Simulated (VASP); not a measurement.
# YbWSe2 in VASP: single point with PBE

Aim: the single point of YbWSe2 with PBE.

Program: VASP 6.6.1. These are calculated values, not measurements. Logs are shortened: lines on timing, memory, paths and dates and some standing lists are left out, and cuts for length are marked.

## 1. The cell of the first run

The cell holds a disordered packing, 8 atoms: a = 5.767 Å, b = 5.274 Å, c = 6.415 Å, α = 88.74°, β = 93.40°, γ = 104.24°.

## 2. Single point, PBE

INCAR reads:

```
PREC = Accurate
ENCUT = 560
EDIFF = 1E-6
ISMEAR = -1
SIGMA = 0.1
LREAL = F
LASPH = T
NELM = 300
ALGO = All
ISIF = 2
LWAVE = F
LCHARG = F
GGA = PE
NBANDS = 60
GGA_COMPAT = F
LMAXMIX = 6
ISEARCH = 1
KPAR = 4
```

KPOINTS reads:

```
Automatic mesh
0
Gamma
  3 4 3
  0 0.5 0.5
```

POSCAR reads:

```
YbWSe2
1.0
    5.6752490000     -0.9907990000     -0.2531880000
   -0.4439760000      5.2013970000     -0.7528410000
    0.0811410000      1.0649160000      6.3252640000
Se Yb W
4 2 2
Direct
    0.9132190000      0.1016800000      0.5820420000
    0.4679700000      0.9215940000      0.5467020000
    0.4766560000      0.9104030000      0.9354810000
    0.1378840000      0.9845290000      0.2893950000
    0.7888070000      0.5699660000      0.4689910000
    0.2768750000      0.5183560000      0.2346140000
    0.8338880000      0.3634440000      0.9310010000
    0.3440380000      0.3569720000      0.7541350000
```

Potentials or basis: VASP PAW PBE potentials, release 64 (Se, Yb, W_sv).

Launch:

```console
> cat potpaw_PBE.64/Se/POTCAR potpaw_PBE.64/Yb/POTCAR potpaw_PBE.64/W_sv/POTCAR > POTCAR
> mpirun -np 4 vasp_std > vasp.out
```

OUTCAR:

```text
PREC = Accurate
   ENCUT = 560
   EDIFF = 1E-6
   ISMEAR = -1
   LREAL = F
   LASPH = T
   NELM = 300
   ISIF = 2
   GGA = PE

 ion  position               nearest neighbor table
   1  0.913  0.102  0.582-   2 2.51   4 2.51   8 2.70   7 2.77   5 2.81   5 2.82
   2  0.468  0.922  0.547-   3 2.49   1 2.51   4 2.52   6 2.92   8 2.93   5 2.99
   3  0.477  0.910  0.935-   2 2.49   7 2.75   8 2.85   6 2.86   8 3.07
   4  0.138  0.985  0.289-   1 2.51   2 2.52   6 2.75   6 2.80   5 2.86
   5  0.789  0.570  0.469-   1 2.81   1 2.82   4 2.86   2 2.99   7 3.15   6 3.19   8 3.20   6 3.34

   6  0.277  0.518  0.235-   4 2.75   4 2.80   3 2.86   2 2.92   7 3.07   5 3.19   8 3.29   5 3.34
                             8 3.44
   7  0.834  0.363  0.931-   3 2.75   1 2.77   8 2.97   6 3.07   5 3.15   8 3.22
   8  0.344  0.357  0.754-   1 2.70   3 2.85   2 2.93   7 2.97   3 3.07   5 3.20   7 3.22   6 3.29
                             6 3.44

  LATTYP: Found a triclinic cell.
 ALAT       =     8.7199689806
 B/A-ratio  =     0.6048549664
 C/A-ratio  =     0.7356442429
 COS(alpha) =     0.0219044635
 COS(beta)  =     0.0525094523
 COS(gamma) =     0.7675489796

  Lattice vectors:

 A1 = (   6.1192250000,  -6.1921960000,   0.4996530000)
 A2 = (   0.4439760000,  -5.2013970000,   0.7528410000)
 A3 = (  -0.0811410000,  -1.0649160000,  -6.3252640000)

Analysis of symmetry for initial positions (statically):
=====================================================================
 Subroutine PRICEL returns:
 Original cell was already a primitive cell.

 Routine SETGRP: Setting up the symmetry group for a
 triclinic supercell.

 Subroutine GETGRP returns: Found  1 space group operations
 (whereof  1 operations were pure point group operations)
 out of a pool of  2 trial point group operations.

The static configuration has the point symmetry C_1 .

Analysis of symmetry for dynamics (positions and initial velocities):
=====================================================================
 Subroutine PRICEL returns:
 Original cell was already a primitive cell.

 Routine SETGRP: Setting up the symmetry group for a
 triclinic supercell.

 Subroutine GETGRP returns: Found  1 space group operations
 (whereof  1 operations were pure point group operations)
[... 100 lines left out ...]
   ICHARG =      2    charge: 1-file 2-atom 10-const
   ISPIN  =      1    spin polarized calculation?
   LNONCOLLINEAR =      F non collinear calculations
   LSORBIT =      F    spin-orbit coupling
   LASPH  =      T    aspherical Exc in radial PAW
   ENCUT  =  560.0 eV  41.16 Ry    6.42 a.u.  11.13 10.18 12.38*2*pi/ulx,y,z
   NELM   =    300;   NELMIN=  2; NELMDL= -5     # of ELM steps
   EDIFF  = 0.1E-05   stopping-criterion for ELM
   LREAL  =      F    real-space projection
[... 7 lines left out ...]
   TEBEG  =    0.0;   TEEND  =   0.0 temperature during run
   PSTRESS=    0.0 pullay stress
   NELECT =     100.0000    total number of electrons
   NUPDOWN=      -1.0000    fix difference up-down
   EMIN   =  10.00;   EMAX   =-10.00  energy-range for DOS
   EFERMI =   0.00;   METHOD = LEGACY
   ISMEAR =    -1;   SIGMA  =   0.10  broadening in eV -4-tet -1-fermi 0-gaus
   EFERMI_NEDOS =   21; number of points for ismear=-14 and -15
   IALGO  =     58    algorithm
   IMIX   =      4    mixing-type and parameters
     AMIX     =   0.40;   BMIX     =  1.00
     AMIX_MAG =   1.60;   BMIX_MAG =  1.00
  volume/ion in A,a.u.               =      23.60       159.24
  Fermi-wavevector in a.u.,A,eV,Ry     =   1.324634  2.503196 23.873551  1.754656
  Thomas-Fermi vector in A             =   2.454155
   LORBIT       =      0    0 simple, 1 ext, 2 COOP (PROOUT), +10 PAW based schemes
   GGA     = PE    functional components
   LHFCALC =     F    Hartree Fock is set to
   AEXX    =    0.0000 exact exchange contribution
   IVDW    =     0    specifies the selected vdW correction
   LEPSILON=     F    determine dielectric tensor
   LRPA    =     F    only Hartree local field effects (RPA)
 non-spin polarized calculation
  energy-cutoff  :      560.00
  volume of cell :      188.77
 maximum number of plane-waves:      5699
 NGX is ok and might be reduce to    48

 number of electron     100.0000006 magnetization

 Free energy of the ion-electron system (eV)
  ---------------------------------------------------
  ext. energy  EPLUGINS =         0.00000000
  ---------------------------------------------------
  free energy    TOTEN  =       -42.28139494 eV

  energy without entropy =      -41.91909047  energy(sigma->0) =      -42.10024270

 E-fermi :   4.7546     XC(G=0): -10.4739

 val. band max:        4.7502787006   @ k =   0.3333   0.3750   0.5000
 cond. band min:       4.7721907960   @ k =  -0.3333  -0.1250   0.1667
 fundamental gap:      0.0219120954
 Fermi energy:         4.7545808753

 k-point     1 :      -0.0000    0.1250    0.1667
  band No.  band energies     occupation
      1     -69.5700      2.00000
      2     -69.3752      2.00000
      3     -46.8431      2.00000
      4     -46.7644      2.00000
      5     -33.9123      2.00000
      6     -33.6886      2.00000
[... 1123 lines left out ...]
     59       7.3457      0.00000
     60       8.0600      0.00000

------------------------ aborting loop because EDIFF is reached ----------------------------------------

  FORCE on cell =-STRESS in cart. coord.  units (eV):
  Direction    XX          YY          ZZ          XY          YZ          ZX
  --------------------------------------------------------------------------------------
  -------------------------------------------------------------------------------------
  Total       -0.3109620     -4.8576432      3.8466764      0.2572030      2.3688968     -0.4340294
  in kB       -2.6392566    -41.2287214     32.6482502      2.1829831     20.1057553     -3.6837773
  external PRESSURE =      -3.7399093 kB  Pullay stress =       0.0000000 kB

 VOLUME and BASIS-vectors are now :
 -----------------------------------------------------------------------------
  energy-cutoff  :      560.00
  volume of cell :      188.77
      direct lattice vectors                 reciprocal lattice vectors
     5.675249000 -0.990799000 -0.253188000     0.178532930  0.014552937 -0.004740355
    -0.443976000  5.201397000 -0.752841000     0.031770911  0.190272367 -0.032441652
     0.081141000  1.064916000  6.325264000     0.010927740  0.023228986  0.154045174

 POSITION                                       TOTAL-FORCE (eV/Angst)
 -----------------------------------------------------------------------------------
      5.18483      0.24389      3.37380         2.253296      2.213140      2.343255
      2.29104      4.91210      2.64574        -1.895169     -0.851341     -0.466391
      2.37685      5.25931      5.11109         0.583026      1.621789      1.083296
      0.36890      5.29249      1.05440        -0.538931     -1.092041     -2.863988
      4.26168      2.68251      2.33768         0.219585     -0.306334      0.544470
      1.36023      2.67169      1.02365        -0.088006     -0.425606     -0.670472
      4.64670      2.05564      5.40408        -1.560233     -1.211333     -0.917456
      1.85521      2.31897      4.41425         1.026432      0.051727      0.947287
 -----------------------------------------------------------------------------------
    total drift:                                0.003216      0.001881     -0.001770

  FREE ENERGIE OF THE ION-ELECTRON SYSTEM (eV)
  ---------------------------------------------------
  free  energy   TOTEN  =       -42.2813949427 eV

  energy  without entropy=      -41.9191216207  energy(sigma->0) =      -42.10025828
```

Run time: 6.7 min. Hardware: 4 MPI ranks of Intel Xeon Platinum 8488C (Sapphire Rapids), shared host; peak memory 0.64 GiB.

Results:

```
Free energy            : -42.2814 eV
Pressure               : -0.4 GPa
Largest force          : 3.933 eV/Å
Band gap on the k mesh : zero (bands 50 and 51 overlap by 0.19 eV)
```

Forces on the atoms (eV/Å):
```
Se   2.253  2.213  2.343
Se  -1.895 -0.851 -0.466
Se   0.583  1.622  1.083
Se  -0.539 -1.092 -2.864
Yb   0.220 -0.306  0.544
Yb  -0.088 -0.426 -0.670
W   -1.560 -1.211 -0.917
W    1.026  0.052  0.947
```

Levels at points of the mesh, in eV from the Fermi level:
| k point | band 46 | band 47 | band 48 | band 49 | band 50 | band 51 | band 52 | band 53 | band 54 | band 55 |
| --- | --- | --- | --- | --- | --- | --- | --- | --- | --- | --- |
| (0.00, 0.12, 0.17) | -0.50 | -0.44 | -0.43 | -0.25 | -0.12 | -0.04 | 0.22 | 0.64 | 0.87 | 1.12 |

Caveat: the k points lie up to 0.38 Å⁻¹ apart; spin-orbit coupling is left out, which moves the levels of the heavy elements. With open d or f shells a metallic result of PBE can be an artefact of self-interaction; +U or a hybrid may open a gap.

The gap in the log of VASP goes by the Fermi energy; the results here count the filled bands.